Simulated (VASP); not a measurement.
# HfSnTe4 (P2/m) in VASP: notebook

The runs below take HfSnTe4 through single point, with PBE.

All numbers are computed with VASP 6.6.1; they aren't measurements. Logs are shortened: lines on timing, memory, paths and dates and some standing lists are left out, and cuts for length are marked.

## (1) The cell of the first run

The structure is monoclinic, space group P2/m (No. 10). Conventional cell: a = 7.279 Å, b = 3.989 Å, c = 7.428 Å, α = 90.00°, β = 90.61°, γ = 90.00°. Hf (site symmetry 2/m) has 6 Te at 2.90 Å within 3.8 Å. Within 4.2 Å of Sn (site symmetry 2/m) lie 6 Te at 2.98 to 3.07 Å and 2 Sn at 3.99 Å and 4 Hf at 4.15 Å. Te (site symmetry m) has 1 Hf at 2.90 Å and 2 Sn at 2.98 Å within 3.8 Å. Te (site symmetry m) has 2 Hf at 2.90 Å and 1 Sn at 3.07 Å within 3.8 Å.

## (2) Single point, PBE

Input file INCAR:

```
SYSTEM = HfSnTe4
ALGO     = Normal         ! electronic algorithm
EDIFF    = 1E-6           ! SCF threshold, eV
ENCUT    = 500            ! plane-wave cutoff, eV
GGA      = PE             ! functional
GGA_COMPAT= .False.      
ISIF     = 2              ! what is computed and relaxed
ISMEAR   = 0              ! smearing method
LASPH    = .True.         ! aspherical terms in the spheres
LCHARG   = .False.        ! write CHGCAR
LREAL    = .False.        ! projectors in reciprocal space
LWAVE    = .False.        ! write WAVECAR
NBANDS   = 33             ! bands
NELM     = 120            ! most SCF steps
PREC     = Accurate       ! precision mode
SIGMA    = 0.1            ! smearing width, eV
```

Input file KPOINTS:

```
k-points
0
Gamma
  4 4 4
  0 0 0
```

Input file POSCAR:

```
HfSnTe4
1.0
    7.2791380000      0.0000000000      0.0000000000
    0.0000000000      3.9887052000      0.0000000000
   -0.0793855000      0.0000000000      7.4279856000
Hf Sn Te
1 1 4
Direct
    0.5000000000      0.5000000000      0.0000000000
    0.0000000000      0.0000000000      0.0000000000
    0.1856470000      0.5000000000      0.2373140000
    0.6583750000      0.0000000000      0.2387180000
    0.3416250000      0.0000000000      0.7612820000
    0.8143530000      0.5000000000      0.7626860000
```

Potentials or basis: VASP PAW PBE potentials, release 64 (Hf_pv, Sn_d, Te).

On the command line:

```
cat potpaw_PBE.64/Hf_pv/POTCAR potpaw_PBE.64/Sn_d/POTCAR potpaw_PBE.64/Te/POTCAR > POTCAR
mpirun -np 1 vasp_std > vasp.out
```

OUTCAR:

```text
SYSTEM = HfSnTe4
   EDIFF = 1E-6
   ENCUT = 500
   GGA = PE
   ISIF = 2
   ISMEAR = 0
   LASPH = .True.
   LREAL = .False.
   NELM = 120
   PREC = Accurate

 ion  position               nearest neighbor table
   1  0.500  0.500  0.000-   4 2.90   5 2.90   4 2.90   5 2.90   3 2.90   6 2.90
   2  0.000  0.000  0.000-   3 2.98   6 2.98   3 2.98   6 2.98   5 3.07   4 3.07
   3  0.186  0.500  0.237-   1 2.90   2 2.98   2 2.98
   4  0.658  0.000  0.239-   1 2.90   1 2.90   2 3.07
   5  0.342  0.000  0.761-   1 2.90   1 2.90   2 3.07
   6  0.814  0.500  0.763-   1 2.90   2 2.98   2 2.98

  LATTYP: Found a simple monoclinic cell.
 ALAT       =     7.2791380000
 B/A-ratio  =     0.5479639485
 C/A-ratio  =     1.0205067960
 COS(beta)  =    -0.0106867421

  Lattice vectors:

 A1 = (   7.2791380000,   0.0000000000,   0.0000000000)
 A2 = (   0.0000000000,   3.9887052000,   0.0000000000)
 A3 = (  -0.0793855000,   0.0000000000,   7.4279856000)

Analysis of symmetry for initial positions (statically):
=====================================================================
 Subroutine PRICEL returns:
 Original cell was already a primitive cell.

 Routine SETGRP: Setting up the symmetry group for a
 simple monoclinic supercell.

 Subroutine GETGRP returns: Found  4 space group operations
 (whereof  4 operations were pure point group operations)
 out of a pool of  4 trial point group operations.

The static configuration has the point symmetry C_2h.

Analysis of symmetry for dynamics (positions and initial velocities):
=====================================================================
 Subroutine PRICEL returns:
 Original cell was already a primitive cell.

 Routine SETGRP: Setting up the symmetry group for a
 simple monoclinic supercell.

 Subroutine GETGRP returns: Found  4 space group operations
 (whereof  4 operations were pure point group operations)
 out of a pool of  4 trial point group operations.

The dynamic configuration has the point symmetry C_2h.

 Subroutine INISYM returns: Found  4 space group operations
 (whereof  4 operations are pure point group operations),
 and found     1 'primitive' translations

----------------------------------------------------------------------------------------

                                     Primitive cell

  volume of cell :     215.6666

  direct lattice vectors                    reciprocal lattice vectors
     7.279138000  0.000000000  0.000000000     0.137378904  0.000000000  0.001468217
     0.000000000  3.988705200  0.000000000     0.000000000  0.250707924  0.000000000
    -0.079385500  0.000000000  7.427985600     0.000000000  0.000000000  0.134626001

  length of vectors
     7.279138000  3.988705200  7.428409798     0.137386749  0.250707924  0.134626001

  position of ions in fractional coordinates (direct lattice)
     0.500000000  0.500000000  0.000000000
     0.000000000  0.000000000  0.000000000
     0.185647000  0.500000000  0.237314000
     0.658375000  0.000000000  0.238718000
     0.341625000  0.000000000  0.761282000
     0.814353000  0.500000000  0.762686000

  ion indices of the primitive-cell ions
   primitive index   ion index
                 1           1
                 2           2
                 3           3
                 4           4
                 5           5
                 6           6

----------------------------------------------------------------------------------------

 KPOINTS: k-points

Automatic generation of k-mesh.
 Grid dimensions read from file:
 generate k-points for:    4    4    4

 Generating k-lattice:

  Cartesian coordinates                     Fractional coordinates (reciprocal lattice)
     0.034344726  0.000000000  0.000367054     0.250000000  0.000000000  0.000000000
     0.000000000  0.062676981  0.000000000     0.000000000  0.250000000  0.000000000
     0.000000000  0.000000000  0.033656500     0.000000000  0.000000000  0.250000000

  Length of vectors
     0.034346687  0.062676981  0.033656500

  Shift w.r.t. Gamma in fractional coordinates (k-lattice)
     0.000000000  0.000000000  0.000000000

 Subroutine IBZKPT returns following result:
 ===========================================

 Found     30 irreducible k-points:

 Following reciprocal coordinates:
            Coordinates               Weight
  0.000000  0.000000  0.000000      1.000000
  0.250000  0.000000  0.000000      2.000000
  0.500000  0.000000  0.000000      1.000000
  0.000000  0.250000  0.000000      2.000000
  0.250000  0.250000  0.000000      4.000000
  0.500000  0.250000  0.000000      2.000000
[... 16 lines left out ...]
  0.250000  0.000000  0.500000      2.000000
  0.500000  0.000000  0.500000      1.000000
 [... further k-points ...]
   k-points           NKPTS =     30   k-points in BZ     NKDIM =     30   number of bands    NBANDS=     33
   number of dos      NEDOS =    301   number of ions     NIONS =      6
   total plane-waves  NPLWV =  87480
   dimension x,y,z NGX =    54 NGY =   30 NGZ =   54
   dimension x,y,z NGXF=   108 NGYF=   60 NGZF=  108
   ions per type =               1   1   4
   NGX,Y,Z   is equivalent  to a cutoff of  12.33, 12.50, 12.09 a.u.
   NGXF,Y,Z  is equivalent  to a cutoff of  24.67, 25.01, 24.17 a.u.
 SYSTEM =  HfSnTe4
   PREC   = accura    normal or accurate (medium, high low for compatibility)
   ISTART =      0    job   : 0-new  1-cont  2-samecut
   ICHARG =      2    charge: 1-file 2-atom 10-const
   ISPIN  =      1    spin polarized calculation?
   LNONCOLLINEAR =      F non collinear calculations
   LSORBIT =      F    spin-orbit coupling
   LASPH  =      T    aspherical Exc in radial PAW
   ENCUT  =  500.0 eV  36.75 Ry    6.06 a.u.  13.27  7.27 13.54*2*pi/ulx,y,z
   NELM   =    120;   NELMIN=  2; NELMDL= -5     # of ELM steps
   EDIFF  = 0.1E-05   stopping-criterion for ELM
   LREAL  =      F    real-space projection
   EDIFFG = 0.1E-04   stopping-criterion for IOM
   NSW    =      0    number of steps for IOM
   IBRION =     -1    ionic relax: 0-MD 1-quasi-New 2-CG
   NFREE  =      0    steps in history (QN), initial steepest desc. (CG)
   ISIF   =      2    stress and relaxation
   ISYM   =      2    0-nonsym 1-usesym 2-fastsym
   POTIM  = 0.5000    time-step for ionic-motion
   TEBEG  =    0.0;   TEEND  =   0.0 temperature during run
   PSTRESS=    0.0 pullay stress
   NELECT =      48.0000    total number of electrons
   NUPDOWN=      -1.0000    fix difference up-down
   EMIN   =  10.00;   EMAX   =-10.00  energy-range for DOS
   EFERMI =   0.00;   METHOD = LEGACY
   ISMEAR =     0;   SIGMA  =   0.10  broadening in eV -4-tet -1-fermi 0-gaus
   EFERMI_NEDOS =   21; number of points for ismear=-14 and -15
   IALGO  =     38    algorithm
   IMIX   =      4    mixing-type and parameters
     AMIX     =   0.40;   BMIX     =  1.00
     AMIX_MAG =   1.60;   BMIX_MAG =  1.00
  volume/ion in A,a.u.               =      35.94       242.57
  Fermi-wavevector in a.u.,A,eV,Ry     =   0.992113  1.874821 13.392041  0.984287
  Thomas-Fermi vector in A             =   2.123901
   LORBIT       =      0    0 simple, 1 ext, 2 COOP (PROOUT), +10 PAW based schemes
   GGA     = PE    functional components
   LHFCALC =     F    Hartree Fock is set to
   AEXX    =    0.0000 exact exchange contribution
   IVDW    =     0    specifies the selected vdW correction
   LEPSILON=     F    determine dielectric tensor
   LRPA    =     F    only Hartree local field effects (RPA)
 non-spin polarized calculation
 Gauss-broadening in eV      SIGMA  =   0.10
  energy-cutoff  :      500.00
  volume of cell :      215.67
 maximum number of plane-waves:      5500
 NGX is ok and might be reduce to    54
   NGX = 27   NGY = 15   NGZ = 27

 number of electron      48.0000003 magnetization

 Free energy of the ion-electron system (eV)
  ---------------------------------------------------
  ext. energy  EPLUGINS =         0.00000000
  ---------------------------------------------------
  free energy    TOTEN  =       -28.88641174 eV

  energy without entropy =      -28.87375936  energy(sigma->0) =      -28.88008555

 E-fermi :   4.2174     XC(G=0):  -8.6351

 val. band max:        4.1244286613   @ k =   0.0000   0.0000   0.5000
 cond. band min:       4.2655279045   @ k =   0.5000   0.2500   0.0000
 fundamental gap:      0.1410992432
 Fermi energy:         4.2173552823

 k-point     1 :       0.0000    0.0000    0.0000
  band No.  band energies     occupation
      1     -27.3335      2.00000
      2     -27.2764      2.00000
      3     -27.2720      2.00000
      4     -17.4005      2.00000
      5     -17.3770      2.00000
      6     -17.3633      2.00000
[... 25 lines left out ...]
     32       7.9173      0.00000
     33       8.3501      0.00000

 k-point     2 :       0.2500    0.0000    0.0000
  band No.  band energies     occupation
      1     -27.3335      2.00000
      2     -27.2764      2.00000
      3     -27.2720      2.00000
      4     -17.4005      2.00000
      5     -17.3769      2.00000
      6     -17.3633      2.00000
[... 25 lines left out ...]
     32       8.4241      0.00000
     33       8.5078      0.00000

 k-point     3 :       0.5000    0.0000    0.0000
  band No.  band energies     occupation
      1     -27.3335      2.00000
      2     -27.2764      2.00000
      3     -27.2720      2.00000
      4     -17.4004      2.00000
      5     -17.3769      2.00000
      6     -17.3633      2.00000
[... 25 lines left out ...]
     32       8.3645      0.00000
     33       8.5097      0.00000

 k-point     4 :       0.0000    0.2500    0.0000
  band No.  band energies     occupation
      1     -27.3298      2.00000
      2     -27.2933      2.00000
      3     -27.2745      2.00000
      4     -17.3911      2.00000
      5     -17.3869      2.00000
      6     -17.3639      2.00000
[... 673 lines left out ...]
     32       8.3006      0.00000
     33       8.5645      0.00000

 k-point    23 :       0.2500    0.0000    0.5000
  band No.  band energies     occupation
      1     -27.3335      2.00000
      2     -27.2764      2.00000
      3     -27.2720      2.00000
      4     -17.4005      2.00000
      5     -17.3769      2.00000
      6     -17.3633      2.00000
[... 25 lines left out ...]
     32       7.9355      0.00000
     33       8.5313      0.00000

 k-point    24 :       0.5000    0.0000    0.5000
  band No.  band energies     occupation
      1     -27.3335      2.00000
      2     -27.2764      2.00000
      3     -27.2720      2.00000
      4     -17.4004      2.00000
      5     -17.3769      2.00000
      6     -17.3633      2.00000
[... 25 lines left out ...]
     32       8.3698      0.00000
     33       8.7408      0.00000

 [... further k-points ...]

------------------------ aborting loop because EDIFF is reached ----------------------------------------

  FORCE on cell =-STRESS in cart. coord.  units (eV):
  Direction    XX          YY          ZZ          XY          YZ          ZX
  --------------------------------------------------------------------------------------
  -------------------------------------------------------------------------------------
  Total        1.0635896     -0.4959236     -0.1959909      0.0000000      0.0000000      0.5237900
  in kB        7.9013580     -3.6841933     -1.4560075      0.0000000      0.0000000      3.8912114
  external PRESSURE =       0.9203857 kB  Pullay stress =       0.0000000 kB

 VOLUME and BASIS-vectors are now :
 -----------------------------------------------------------------------------
  energy-cutoff  :      500.00
  volume of cell :      215.67
      direct lattice vectors                 reciprocal lattice vectors
     7.279138000  0.000000000  0.000000000     0.137378904  0.000000000  0.001468217
     0.000000000  3.988705200  0.000000000     0.000000000  0.250707924  0.000000000
    -0.079385500  0.000000000  7.427985600     0.000000000  0.000000000  0.134626001

 POSITION                                       TOTAL-FORCE (eV/Angst)
 -----------------------------------------------------------------------------------
      3.63957      1.99435      0.00000         0.000000      0.000000      0.000000
      0.00000      0.00000      0.00000         0.000000      0.000000      0.000000
      1.33251      1.99435      1.76276         0.110981     -0.000000     -0.003910
      4.77345      0.00000      1.77319         0.043437      0.000000     -0.022617
      2.42630      0.00000      5.65479        -0.043437     -0.000000      0.022617
      5.86724      1.99435      5.66522        -0.110981      0.000000      0.003910
 -----------------------------------------------------------------------------------
    total drift:                               -0.000000      0.000000     -0.000000

  FREE ENERGIE OF THE ION-ELECTRON SYSTEM (eV)
  ---------------------------------------------------
  free  energy   TOTEN  =       -28.8864117379 eV

  energy  without entropy=      -28.8737593551  energy(sigma->0) =      -28.88008555
```

It took 2.6 min on 1 thread of Oxide Virtual Turin-like, shared host; peak memory 0.36 GiB.

Results:

* Free energy: -28.8864 eV
* Pressure: 0.1 GPa
* Largest force: 0.111 eV/Å
* Band gap on the k mesh: zero (bands 24 and 25 overlap by 0.98 eV)

Forces on the atoms (eV/Å):
```
Hf   0.000  0.000  0.000
Sn   0.000  0.000  0.000
Te   0.111  0.000 -0.004
Te   0.043  0.000 -0.023
Te  -0.043  0.000  0.023
Te  -0.111  0.000  0.004
```

Caveat: the k points lie up to 0.39 Å⁻¹ apart, too coarse for converged energies and pressures of a metal; spin-orbit coupling is left out, which moves the levels of the heavy elements; this functional lacks dispersion, which binds layers or chains, so the pressure and a relaxed spacing across them are unreliable.

## (3) Single point, PBE (32.71 Å³/atom)

This run uses another cell than the first one, of 32.71 Å³/atom.

Input file INCAR:

```
SYSTEM = HfSnTe4
ALGO = Normal ; EDIFF = 1E-6
ENCUT = 500 ; GGA = PE
GGA_COMPAT = .False. ; ISIF = 2
ISMEAR = 0 ; LASPH = .True.
LCHARG = .False. ; LREAL = .False.
LWAVE = .False. ; NBANDS = 33
NELM = 120 ; PREC = Accurate
SIGMA = 0.1
```

Input file KPOINTS:

```
k-points
0
Gamma
  6 10 6
  0 0 0
```

Input file POSCAR:

```
HfSnTe4
1.0
    7.3542893522      0.0000000000      0.0271696883
    0.0000000000      3.9730094475      0.0000000000
   -0.0540490513      0.0000000000      6.7166252220
Hf Sn Te
1 1 4
Direct
    0.5000000000      0.5000000000      0.0000000000
    0.0000000000      0.0000000000      0.0000000000
    0.1867631433      0.5000000000      0.2591907552
    0.6594180489      0.0000000000      0.2600841831
    0.3405819511      0.0000000000      0.7399158169
    0.8132368567      0.5000000000      0.7408092448
```

Potentials or basis: VASP PAW PBE potentials, release 64 (Hf_pv, Sn_d, Te).

On the command line:

```
cat potpaw_PBE.64/Hf_pv/POTCAR potpaw_PBE.64/Sn_d/POTCAR potpaw_PBE.64/Te/POTCAR > POTCAR
mpirun -np 1 vasp_std > vasp.out
```

Wall time 6.2 min (1 thread of Oxide Virtual Turin-like, shared host); peak memory 0.75 GiB.

Results (log left out):

```yaml
Free_energy: -28.9572 eV
Pressure: 0.6 GPa
Largest_force: 0.021 eV/Å
Band_gap_on_the_k_mesh: zero (bands 24 and 25 overlap by 1.19 eV)
```

Forces on the atoms (eV/Å):
```
Hf   0.000  0.000  0.000
Sn   0.000  0.000  0.000
Te   0.017  0.000 -0.001
Te  -0.016  0.000 -0.014
Te   0.016  0.000  0.014
Te  -0.017  0.000  0.001
```

Levels at points of the mesh, in eV from the Fermi level:
| k point | band 20 | band 21 | band 22 | band 23 | band 24 | band 25 | band 26 | band 27 | band 28 | band 29 |
| --- | --- | --- | --- | --- | --- | --- | --- | --- | --- | --- |
| (0.00, 0.00, 0.00) | -1.33 | -0.29 | -0.11 | 0.35 | 0.37 | 0.44 | 1.00 | 2.44 | 2.50 | 2.92 |
| (0.50, 0.00, 0.00) | -1.03 | -0.97 | -0.52 | 0.13 | 0.56 | 0.85 | 1.49 | 2.20 | 2.24 | 2.87 |
| (0.00, 0.50, 0.00) | -2.21 | -1.94 | -1.80 | -1.16 | -0.93 | 0.47 | 1.42 | 1.80 | 2.82 | 3.37 |
| (0.50, 0.50, 0.00) | -1.94 | -1.73 | -1.32 | -1.31 | -1.10 | -0.57 | 1.47 | 2.49 | 2.72 | 2.89 |
| (0.00, 0.00, 0.50) | -1.16 | -0.73 | -0.35 | -0.05 | 0.01 | 0.29 | 0.87 | 2.42 | 2.59 | 3.07 |
| (0.50, 0.00, 0.50) | -1.29 | -1.14 | -0.77 | -0.15 | 0.16 | 0.86 | 1.35 | 2.22 | 2.27 | 3.52 |
| (0.00, 0.50, 0.50) | -1.71 | -1.66 | -1.65 | -0.53 | -0.37 | 1.15 | 1.50 | 1.67 | 2.88 | 3.08 |
| (0.50, 0.50, 0.50) | -1.55 | -1.31 | -1.25 | -1.12 | -0.81 | -0.58 | 1.53 | 1.84 | 2.88 | 3.07 |

Caveat: spin-orbit coupling is left out, which moves the levels of the heavy elements; this functional lacks dispersion, which binds layers or chains, so the pressure and a relaxed spacing across them are unreliable.

The gap in the log of VASP goes by the Fermi energy; the results here count the filled bands.